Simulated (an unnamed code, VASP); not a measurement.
## GaAs: VASP beside the unnamed code

```
CELL_PARAMETERS angstrom
0.00000 2.83309 2.83309
2.83309 0.00000 2.83309
2.83309 2.83309 0.00000
ATOMIC_POSITIONS crystal
Ga 0.00000 0.00000 0.00000
As 0.25000 0.25000 0.25000
```

Alike in both runs: task single point; functional PBE; k mesh 8 × 8 × 8; occupations fermi-dirac, width 0.02 eV; no spin polarisation.

|  | VASP | unnamed code |
| --- | --- | --- |
| version | VASP 6.6.1 | unnamed code |
| potentials or method | VASP PAW PBE potentials, release 64 (Ga_d, As) | plane waves, PAW |
| plane-wave cutoff (eV) | 520 | 420 |
| valence electrons in the cell | 18 | 28 |

|  | VASP | unnamed code | unnamed code less VASP |
| --- | --- | --- | --- |
| pressure (GPa) | 2.9 | 2.8 | -0.17 |

VASP's potentials hold 18 valence electrons a cell and the unnamed code's 28, so a difference there can come from the potentials and not from the codes.

Run times:

|  | VASP | unnamed code |
| --- | --- | --- |
| wall time | not given | 2.7 s |
| run on | 1 core | 2 threads |
| processor | Intel Xeon Platinum 8375C (Ice Lake) | Arm Neoverse V1 |
| launch command | `mpirun -np 1 vasp_std > vasp.out` | `dft run input.yaml --threads 2 --pin off --max-ram 2211MiB --backend cpu --events-out ev --progress --plain --runs-dir out` |

Each time is that of a single run on a host shared with other jobs, which can slow it. A run may also have computed things that aren't shown. The unnamed code was a development build.
